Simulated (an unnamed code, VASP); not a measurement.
**Li: VASP beside the unnamed code**

```xyz
1
Lattice="0.0000 2.2020 2.2020 2.2020 0.0000 2.2020 2.2020 2.2020 0.0000" Properties=species:S:1:pos:R:3 pbc="T T T"
Li    0.0000    0.0000    0.0000
```

Alike in both runs: functional r2SCANh; dispersion D4; k mesh 7 × 7 × 7; occupations fermi-dirac, width 0.05 eV; no spin polarisation.

|  | VASP | unnamed code |
| --- | --- | --- |
| version | VASP 6.6.1 | unnamed code |
| potentials or method | VASP PAW PBE potentials, release 64 (Li_sv) | unnamed-code PAW earlier set |
| plane-wave cutoff (eV) | 720 | 780 |
| valence electrons in the cell | 3 | 3 |
| task | single point | density of states |

```csv
,VASP,unnamed code,unnamed code less VASP
gap on the k mesh at the Fermi level (eV),none,none,-
pressure (GPa),-0.6,-0.2,+0.38
```

VASP's potentials were made for PBE, not for r2SCANh. A gap of «none» marks a metal or a gap that the smearing closes.

Run times:

|  | VASP | unnamed code |
| --- | --- | --- |
| wall time | not given | 25 s |
| run on | 1 core | 1 thread |
| processor | AMD EPYC 7R43 (Zen 3) | Arm Neoverse V2 |
| launch command | `mpirun -np 1 vasp_std > vasp.out` | `dft run input.yaml --threads 1 --pin off --max-ram 2560MiB --backend cpu --events-out ev --progress --plain --runs-dir out` |

Each run was timed once on a shared host, so it is rough. A run may also have computed things that aren't shown. The unnamed code was a development build.
